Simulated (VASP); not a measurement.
# Al (P6/mmm) in VASP: further runs

Al is run at these levels: PBEsol; tasks: single point.

All numbers are computed with VASP 6.6.1; they aren't measurements. Logs are shortened: lines on timing, memory, paths and dates and some standing lists are left out, and cuts for length are marked.

## 1. The cell of the first run

Symmetry: P6/mmm, No. 191, hexagonal system. Conventional cell: a = 4.493 Å, b = 4.493 Å, c = 2.775 Å, α = 90.00°, β = 90.00°, γ = 120.00°. Al (site symmetry 6/mmm) has 14 Al at 2.77 to 2.94 Å within 3.7 Å. Al (site symmetry -6m2) has 11 Al at 2.59 to 2.94 Å within 3.4 Å.

## 2. Single point, PBEsol (volume scaled by 0.96)

Input file INCAR:

```
PREC = Accurate ; ENCUT = 520
EDIFF = 1E-7 ; ISMEAR = -1
SIGMA = 0.1 ; LREAL = F
LASPH = T ; NELM = 80
ALGO = Normal ; ISIF = 2
LWAVE = F ; LCHARG = F
GGA = PS ; NBANDS = 12
```

Input file KPOINTS:

```
regular mesh
0
Gamma
  9 9 13
```

Input file POSCAR:

```
Al
1.0
    4.4926627178      0.0000000000      0.0000000000
   -2.2463313589      3.8907600443      0.0000000000
    0.0000000000      0.0000000000      2.7747648798
Al
3
Direct
    0.0000000000      1.0000000000      0.0000000000
    0.3333333333      0.6666666667      0.5000000000
    0.6666666667      0.3333333333      0.5000000000
```

Potentials or basis: VASP PAW PBE potentials, release 64 (Al).

On the command line:

```bash
$ cat potpaw_PBE.64/Al/POTCAR > POTCAR
$ mpirun -np 1 vasp_std > vasp.out
```

OUTCAR:

```text
PREC = Accurate
   ENCUT = 520
   EDIFF = 1E-7
   ISMEAR = -1
   LREAL = F
   LASPH = T
   NELM = 80
   ISIF = 2
   GGA = PS

 ion  position               nearest neighbor table
   1  0.000  0.000  0.000-   2 2.94   3 2.94   2 2.94   3 2.94   3 2.94   3 2.94   2 2.94   2 2.94
                             3 2.94   3 2.94   2 2.94   2 2.94
   2  0.333  0.667  0.500-   3 2.59   3 2.59   3 2.59   1 2.94   1 2.94   1 2.94   1 2.94   1 2.94
                             1 2.94
   3  0.667  0.333  0.500-   2 2.59   2 2.59   2 2.59   1 2.94   1 2.94   1 2.94   1 2.94   1 2.94
                             1 2.94

  LATTYP: Found a hexagonal cell.
 ALAT       =     4.4926627178
 C/A-ratio  =     0.6176214539

  Lattice vectors:

 A1 = (   4.4926627178,   0.0000000000,   0.0000000000)
 A2 = (  -2.2463313589,   3.8907600443,   0.0000000000)
 A3 = (   0.0000000000,   0.0000000000,   2.7747648798)

Analysis of symmetry for initial positions (statically):
=====================================================================
 Subroutine PRICEL returns:
 Original cell was already a primitive cell.

 Routine SETGRP: Setting up the symmetry group for a
 hexagonal supercell.

 Subroutine GETGRP returns: Found 24 space group operations
 (whereof 24 operations were pure point group operations)
 out of a pool of 24 trial point group operations.

The static configuration has the point symmetry D_6h.

Analysis of symmetry for dynamics (positions and initial velocities):
=====================================================================
 Subroutine PRICEL returns:
 Original cell was already a primitive cell.

 Routine SETGRP: Setting up the symmetry group for a
 hexagonal supercell.

 Subroutine GETGRP returns: Found 24 space group operations
 (whereof 24 operations were pure point group operations)
 out of a pool of 24 trial point group operations.

The dynamic configuration has the point symmetry D_6h.

 Subroutine INISYM returns: Found 24 space group operations
 (whereof 24 operations are pure point group operations),
 and found     1 'primitive' translations

----------------------------------------------------------------------------------------

                                     Primitive cell

  volume of cell :      48.5025

  direct lattice vectors                    reciprocal lattice vectors
     4.492662718  0.000000000  0.000000000     0.222585149  0.128509596  0.000000000
    -2.246331359  3.890760044  0.000000000     0.000000000  0.257019191  0.000000000
     0.000000000  0.000000000  2.774764880     0.000000000  0.000000000  0.360390896

  length of vectors
     4.492662718  4.492662718  2.774764880     0.257019191  0.257019191  0.360390896

  position of ions in fractional coordinates (direct lattice)
     0.000000000  0.000000000  0.000000000
     0.333333333  0.666666667  0.500000000
     0.666666667  0.333333333  0.500000000

  ion indices of the primitive-cell ions
   primitive index   ion index
                 1           1
                 2           2
                 3           3

----------------------------------------------------------------------------------------

 KPOINTS: regular mesh

Automatic generation of k-mesh.
 Grid dimensions read from file:
 generate k-points for:    9    9   13

 Generating k-lattice:

  Cartesian coordinates                     Fractional coordinates (reciprocal lattice)
     0.024731683  0.014278844  0.000000000     0.111111111 -0.000000000  0.000000000
     0.000000000  0.028557688  0.000000000     0.000000000  0.111111111  0.000000000
     0.000000000  0.000000000  0.027722377     0.000000000  0.000000000  0.076923077

  Length of vectors
     0.028557688  0.028557688  0.027722377

  Shift w.r.t. Gamma in fractional coordinates (k-lattice)
     0.000000000  0.000000000  0.000000000

 Subroutine IBZKPT returns following result:
 ===========================================

 Found     84 irreducible k-points:

 Following reciprocal coordinates:
            Coordinates               Weight
  0.000000  0.000000  0.000000      1.000000
  0.111111  0.000000  0.000000      6.000000
  0.222222  0.000000  0.000000      6.000000
  0.333333  0.000000  0.000000      6.000000
  0.444444  0.000000  0.000000      6.000000
  0.111111  0.111111  0.000000      6.000000
[... 16 lines left out ...]
  0.333333  0.222222  0.076923     24.000000
  0.333333  0.333333  0.076923      4.000000
 [... further k-points ...]
   k-points           NKPTS =     84   k-points in BZ     NKDIM =     84   number of bands    NBANDS=     12
   number of dos      NEDOS =    301   number of ions     NIONS =      3
   total plane-waves  NPLWV =  31104
   dimension x,y,z NGX =    36 NGY =   36 NGZ =   24
   dimension x,y,z NGXF=    72 NGYF=   72 NGZF=   48
   ions per type =               3
   NGX,Y,Z   is equivalent  to a cutoff of  13.32, 13.32, 14.38 a.u.
   NGXF,Y,Z  is equivalent  to a cutoff of  26.64, 26.64, 28.76 a.u.
 SYSTEM =  unknown system
   PREC   = accura    normal or accurate (medium, high low for compatibility)
   ISTART =      0    job   : 0-new  1-cont  2-samecut
   ICHARG =      2    charge: 1-file 2-atom 10-const
   ISPIN  =      1    spin polarized calculation?
   LNONCOLLINEAR =      F non collinear calculations
   LSORBIT =      F    spin-orbit coupling
   LASPH  =      T    aspherical Exc in radial PAW
   ENCUT  =  520.0 eV  38.22 Ry    6.18 a.u.   8.35  8.35  5.16*2*pi/ulx,y,z
   NELM   =     80;   NELMIN=  2; NELMDL= -5     # of ELM steps
   EDIFF  = 0.1E-06   stopping-criterion for ELM
   LREAL  =      F    real-space projection
   EDIFFG = 0.1E-05   stopping-criterion for IOM
   NSW    =      0    number of steps for IOM
   IBRION =     -1    ionic relax: 0-MD 1-quasi-New 2-CG
   NFREE  =      0    steps in history (QN), initial steepest desc. (CG)
   ISIF   =      2    stress and relaxation
   ISYM   =      2    0-nonsym 1-usesym 2-fastsym
   POTIM  = 0.5000    time-step for ionic-motion
   TEBEG  =    0.0;   TEEND  =   0.0 temperature during run
   PSTRESS=    0.0 pullay stress
   NELECT =       9.0000    total number of electrons
   NUPDOWN=      -1.0000    fix difference up-down
   EMIN   =  10.00;   EMAX   =-10.00  energy-range for DOS
   EFERMI =   0.00;   METHOD = LEGACY
   ISMEAR =    -1;   SIGMA  =   0.10  broadening in eV -4-tet -1-fermi 0-gaus
   EFERMI_NEDOS =   21; number of points for ismear=-14 and -15
   IALGO  =     38    algorithm
   IMIX   =      4    mixing-type and parameters
     AMIX     =   0.40;   BMIX     =  1.00
     AMIX_MAG =   1.60;   BMIX_MAG =  1.00
  volume/ion in A,a.u.               =      16.17       109.10
  Fermi-wavevector in a.u.,A,eV,Ry     =   0.933758  1.764546 11.862966  0.871903
  Thomas-Fermi vector in A             =   2.060492
   LORBIT       =      0    0 simple, 1 ext, 2 COOP (PROOUT), +10 PAW based schemes
   GGA     = PS    functional components
   LHFCALC =     F    Hartree Fock is set to
   AEXX    =    0.0000 exact exchange contribution
   IVDW    =     0    specifies the selected vdW correction
   LEPSILON=     F    determine dielectric tensor
   LRPA    =     F    only Hartree local field effects (RPA)
 non-spin polarized calculation
  energy-cutoff  :      520.00
  volume of cell :       48.50
 maximum number of plane-waves:      1332
 NGX is ok and might be reduce to    36
   NGX = 17   NGY = 17   NGZ = 11

 number of electron       9.0000000 magnetization

 Free energy of the ion-electron system (eV)
  ---------------------------------------------------
  ext. energy  EPLUGINS =         0.00000000
  ---------------------------------------------------
  free energy    TOTEN  =       -11.90653317 eV

  energy without entropy =      -11.86203447  energy(sigma->0) =      -11.88428382

 E-fermi :   8.1507     XC(G=0): -10.3288

 val. band max:        8.1017896559   @ k =   0.0000   0.0000   0.2308
 cond. band min:       8.1580476763   @ k =   0.2222   0.1111   0.0000
 fundamental gap:      0.0562580205
 Fermi energy:         8.1507345156

 k-point     1 :       0.0000    0.0000    0.0000
  band No.  band energies     occupation
      1      -3.1153      2.00000
      2       5.9829      2.00000
      3       5.9829      2.00000
      4       6.0720      2.00000
      5       6.0720      2.00000
      6       7.0449      1.99997
      7       7.1646      1.99990
      8      14.7224      0.00000
      9      15.6333      0.00000
     10      22.0000      0.00000
     11      22.2583      0.00000
     12      22.2583      0.00000

 k-point     2 :       0.1111    0.0000    0.0000
  band No.  band energies     occupation
      1      -2.9946      2.00000
      2       4.3721      2.00000
      3       5.1337      2.00000
      4       5.7168      2.00000
      5       7.1453      1.99991
      6       7.9621      1.73665
      7       8.6251      0.01726
      8      14.8241      0.00000
      9      15.7199      0.00000
     10      20.6956      0.00000
     11      20.7737      0.00000
     12      21.2849      0.00000

 k-point     3 :       0.2222    0.0000    0.0000
  band No.  band energies     occupation
      1      -2.6332      2.00000
      2       2.6702      2.00000
      3       4.4651      2.00000
      4       5.0574      2.00000
      5       8.4857      0.06784
      6       9.2754      0.00003
      7      10.8984      0.00000
      8      15.1294      0.00000
      9      15.9322      0.00000
     10      18.3659      0.00000
     11      18.8213      0.00000
     12      19.7414      0.00000
[... 286 lines left out ...]
 k-point    23 :       0.3333    0.2222    0.0769
  band No.  band energies     occupation
      1      -0.7292      2.00000
      2       0.3344      2.00000
      3       1.3886      2.00000
      4       7.6107      1.99101
      5       9.6142      0.00000
      6      11.5863      0.00000
      7      14.4901      0.00000
      8      14.8856      0.00000
      9      15.5116      0.00000
     10      16.5065      0.00000
     11      17.1066      0.00000
     12      17.8782      0.00000

 k-point    24 :       0.3333    0.3333    0.0769
  band No.  band energies     occupation
      1       0.1840      2.00000
      2       0.2330      2.00000
      3       0.2330      2.00000
      4       9.3757      0.00001
      5       9.5739      0.00000
      6       9.5739      0.00000
      7      15.1224      0.00000
      8      15.1224      0.00000
      9      15.3985      0.00000
     10      18.0727      0.00000
     11      18.0727      0.00000
     12      18.2807      0.00000

 [... further k-points ...]
[... 5 lines left out ...]
  --------------------------------------------------------------------------------------
  -------------------------------------------------------------------------------------
  Total        1.3057339      1.3057339      0.3222144      0.0000000     -0.0000000      0.0000000
  in kB       43.1321192     43.1321192     10.6436613      0.0000000     -0.0000000      0.0000000
  external PRESSURE =      32.3026332 kB  Pullay stress =       0.0000000 kB

 VOLUME and BASIS-vectors are now :
 -----------------------------------------------------------------------------
  energy-cutoff  :      520.00
  volume of cell :       48.50
      direct lattice vectors                 reciprocal lattice vectors
     4.492662718  0.000000000  0.000000000     0.222585149  0.128509596  0.000000000
    -2.246331359  3.890760044  0.000000000     0.000000000  0.257019191  0.000000000
     0.000000000  0.000000000  2.774764880     0.000000000  0.000000000  0.360390896

 POSITION                                       TOTAL-FORCE (eV/Angst)
 -----------------------------------------------------------------------------------
      0.00000      0.00000      0.00000        -0.000000      0.000000      0.000000
     -0.00000      2.59384      1.38738         0.000000      0.000000      0.000000
      2.24633      1.29692      1.38738         0.000000      0.000000      0.000000
 -----------------------------------------------------------------------------------
    total drift:                               -0.000000      0.000000      0.000000

  FREE ENERGIE OF THE ION-ELECTRON SYSTEM (eV)
  ---------------------------------------------------
  free  energy   TOTEN  =       -11.9065331715 eV

  energy  without entropy=      -11.8620344748  energy(sigma->0) =      -11.88428382
```

It took 45 s on 1 thread of Intel Xeon Platinum 8259CL at 2.50GHz (Skylake/Cascade Lake), shared host; peak memory 0.19 GiB.

Results:

```yaml
Free_energy: -11.9065 eV
Pressure: 3.2 GPa
```

Levels at points of the mesh, in eV from the Fermi level:
| k point | band 2 | band 3 | band 4 | band 5 | band 6 | band 7 |
| --- | --- | --- | --- | --- | --- | --- |
| (0.00, 0.00, 0.00) | -2.17 | -2.17 | -2.08 | -2.08 | -1.11 | -0.99 |

Caveat: the cell differs from its parent crystal (volume scaled by 0.96); the PAW data sets were made with another functional, which shifts forces and pressure a little.

## 3. Single point, PBEsol

This run uses another cell than the first one, of 16.84 Å³/atom, 1.042 times its volume.

Input file INCAR:

```
SYSTEM = Al
  ALGO = Normal
  EDIFF = 1E-6
  ENCUT = 520
  GGA = PS
  ISIF = 2
  ISMEAR = -1
  LASPH = .TRUE.
  LCHARG = .FALSE.
  LREAL = .FALSE.
  LWAVE = .FALSE.
  NBANDS = 12
  NELM = 60
  PREC = Accurate
  SIGMA = 0.1
```

Input file KPOINTS:

```
k-points
0
G
  9 9 13
  0 0 0
```

Input file POSCAR:

```
Al
1.0
    4.5542136913      0.0000000000      0.0000000000
   -2.2771068457      3.9440647509      0.0000000000
    0.0000000000      0.0000000000      2.8127800816
Al
3
Direct
    0.0000000000      1.0000000000      0.0000000000
    0.3333333333      0.6666666667      0.5000000000
    0.6666666667      0.3333333333      0.5000000000
```

Potentials or basis: VASP PAW PBE potentials, release 64 (Al).

On the command line:

```bash
$ cat potpaw_PBE.64/Al/POTCAR > POTCAR
$ mpirun -np 1 vasp_std > vasp.out
```

Run time: 36 s. Hardware: 1 thread of Intel Xeon Platinum 8259CL at 2.50GHz (Skylake/Cascade Lake), shared host; peak memory 0.19 GiB.

Results (log left out):

| Quantity | Value |
| --- | --- |
| Free energy | -11.9263 eV |
| Pressure | 0.0 GPa |

Stress tensor (GPa, compression positive):
```
 0.95  0.00  0.00
 0.00  0.95  0.00
 0.00  0.00 -1.88
```

Levels at points of the mesh, in eV from the Fermi level:
| k point | band 2 | band 3 | band 4 | band 5 | band 6 | band 7 |
| --- | --- | --- | --- | --- | --- | --- |
| (0.00, 0.00, 0.00) | -2.06 | -2.06 | -1.97 | -1.97 | -1.19 | -1.07 |

Caveat: the PAW data sets were made with another functional, which shifts forces and pressure a little.

## 4. Single point, PBEsol (volume scaled by 1.04)

Input file INCAR:

```
SYSTEM = Al
PREC = Accurate
ENCUT = 520
EDIFF = 1E-7
ISMEAR = -1
SIGMA = 0.1
LREAL = .FALSE.
LASPH = .TRUE.
NELM = 80
ALGO = Normal
ISIF = 2
LWAVE = .FALSE.
LCHARG = .TRUE.
GGA = PS
LELF = .TRUE.
LVHAR = .TRUE.
NBANDS = 12
```

Input file KPOINTS:

```
Automatic mesh
0
G
  9 9 13
  0 0 0
```

Input file POSCAR:

```
Al
1.0
    4.6141444284      0.0000000000      0.0000000000
   -2.3070722142      3.9959662917      0.0000000000
    0.0000000000      0.0000000000      2.8497945905
Al
3
Direct
    0.0000000000      1.0000000000      0.0000000000
    0.3333333333      0.6666666667      0.5000000000
    0.6666666667      0.3333333333      0.5000000000
```

Potentials or basis: VASP PAW PBE potentials, release 64 (Al).

On the command line:

```bash
$ cat potpaw_PBE.64/Al/POTCAR > POTCAR
$ mpirun -np 1 vasp_std > vasp.out
```

OUTCAR:

```text
SYSTEM = Al
   PREC = Accurate
   ENCUT = 520
   EDIFF = 1E-7
   ISMEAR = -1
   LREAL = .FALSE.
   LASPH = .TRUE.
   NELM = 80
   ISIF = 2
   GGA = PS

 ion  position               nearest neighbor table
   1  0.000  0.000  0.000-   2 3.02   3 3.02   2 3.02   3 3.02   2 3.02   2 3.02   3 3.02   3 3.02
                             3 3.02   3 3.02   2 3.02   2 3.02
   2  0.333  0.667  0.500-   3 2.66   3 2.66   3 2.66   1 3.02   1 3.02   1 3.02   1 3.02   1 3.02
                             1 3.02
   3  0.667  0.333  0.500-   2 2.66   2 2.66   2 2.66   1 3.02   1 3.02   1 3.02   1 3.02   1 3.02
                             1 3.02

  LATTYP: Found a hexagonal cell.
[... 558 lines left out ...]
  --------------------------------------------------------------------------------------
  -------------------------------------------------------------------------------------
  Total       -0.5827300     -0.5827300     -1.3830904      0.0000000     -0.0000000      0.0000000
  in kB      -17.7685267    -17.7685267    -42.1730098      0.0000000     -0.0000000      0.0000000
  external PRESSURE =     -25.9033544 kB  Pullay stress =       0.0000000 kB

 VOLUME and BASIS-vectors are now :
 -----------------------------------------------------------------------------
  energy-cutoff  :      520.00
  volume of cell :       52.54
      direct lattice vectors                 reciprocal lattice vectors
     4.614144428  0.000000000  0.000000000     0.216724902  0.125126181  0.000000000
    -2.307072214  3.995966292  0.000000000     0.000000000  0.250252361  0.000000000
     0.000000000  0.000000000  2.849794591     0.000000000  0.000000000  0.350902484

 POSITION                                       TOTAL-FORCE (eV/Angst)
 -----------------------------------------------------------------------------------
      0.00000      0.00000      0.00000         0.000000      0.000000      0.000000
     -0.00000      2.66398      1.42490        -0.000000      0.000000     -0.000000
      2.30707      1.33199      1.42490         0.000000     -0.000000      0.000000
 -----------------------------------------------------------------------------------
    total drift:                               -0.000000     -0.000000     -0.000000

  FREE ENERGIE OF THE ION-ELECTRON SYSTEM (eV)
  ---------------------------------------------------
  free  energy   TOTEN  =       -11.9094371108 eV

  energy  without entropy=      -11.8603736060  energy(sigma->0) =      -11.88490536
```

stdout:

```text
POSCAR found type information on POSCAR Al
 POSCAR found :  1 types and       3 ions
 scaLAPACK will be used
 -----------------------------------------------------------------------------
|                                                                             |
|                                                                             |
|     You enforced a specific xc type in the INCAR file but a different       |
|     I HOPE YOU KNOW WHAT YOU ARE DOING!                                     |
|                                                                             |
 -----------------------------------------------------------------------------

 LDA part: xc-table for (Slater+PW92), standard interpolation
 POSCAR, INCAR and KPOINTS ok, starting setup
 FFT: planning ... GRIDC
 FFT: planning ... GRID_SOFT
 FFT: planning ... GRID
 WAVECAR not read
 entering main loop
```

Run time: 39 s. Hardware: 1 thread of Intel Xeon Platinum 8259CL at 2.50GHz (Skylake/Cascade Lake), shared host; peak memory 0.18 GiB.

Results:

```yaml
Free_energy: -11.9094 eV
Pressure: -2.6 GPa
```

Caveat: the cell differs from its parent crystal (volume scaled by 1.04); the PAW data sets were made with another functional, which shifts forces and pressure a little.

(Continued in part 2 of 2.)
